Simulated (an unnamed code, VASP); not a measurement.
Zr: VASP beside the unnamed code

The input INCAR:

```
PREC = Accurate ; ENCUT = 500
EDIFF = 1E-6 ; ISMEAR = -1
SIGMA = 0.1 ; LREAL = F
LASPH = T ; NELM = 120
ALGO = Normal ; ISIF = 2
LWAVE = F ; LCHARG = F
GGA = B5 ; ALDAX = 1.0
AGGAX = 1.0 ; AGGAC = 1.0
ALDAC = 0.0 ; NBANDS = 19
GGA_COMPAT = F
```

KPOINTS

```
Automatic mesh
0
Gamma
  13 13 9
```

POSCAR

```
Zr
1.0
   -2.7900653567      2.7905437515      1.5209523608
    2.7905437515     -2.7900653567      1.5209523608
    2.7896307331      2.7896307331     -1.5200761798
Zr
2
Direct
    0.9999924481      0.0000075519      1.0000000000
    0.7500075519      0.2499924481      0.5000000000
```

Input for the unnamed code:

```yaml
crystal:
  lattice:
    - [-2.7900653567, 2.7905437515, 1.5209523608]
    - [2.7905437515, -2.7900653567, 1.5209523608]
    - [2.7896307331, 2.7896307331, -1.5200761798]
  atoms:
    - { symbol: Zr, position: [0.9999924481, 7.5519e-06, 1.0] }
    - { symbol: Zr, position: [0.7500075519, 0.2499924481, 0.5] }
hamiltonian:
  xc: blyp
  pseudopotentials:
    kind: paw
    paw:
      Zr: "pseudopotentials/Zr.paw"
basis:
  ecutwfc: 420
  fft_grid_basis: typed
kpoints:
  mp_grid: { grid: [13, 13, 9], shift: [0, 0, 0] }
magnetization:
  spin_polarized: false
scf:
  occupations: { method: fermi_dirac, width: 0.1 }
  lower_state_search: "off"
output:
  stress: true
```

Alike in both runs: task single point; functional BLYP; k mesh 13 × 13 × 9; occupations fermi-dirac, width 0.1 eV; no spin polarisation.

|  | VASP | unnamed code |
| --- | --- | --- |
| version | VASP 6.6.1 | unnamed code |
| potentials or method | VASP PAW PBE potentials, release 64 (Zr_sv) | plane waves (420 eV) with PAW, scalar-relativistic |
| plane-wave cutoff (eV) | 500 | 420 |
| valence electrons in the cell | 24 | 24 |

```csv
,VASP,unnamed code,unnamed code less VASP
pressure (GPa),3.4,3.2,-0.12
"traceless stress, the component that is largest in VASP (GPa)",0.09,0.10,+0.012
```

VASP's potentials were made for PBE, not for BLYP.

How long it took:

- unnamed code: 8.1 s of wall time on 2 threads of an Arm Neoverse V1.

Each run was timed once on a host shared with other jobs, which can slow it. A run may also have computed things that aren't shown. The unnamed code was a development build.
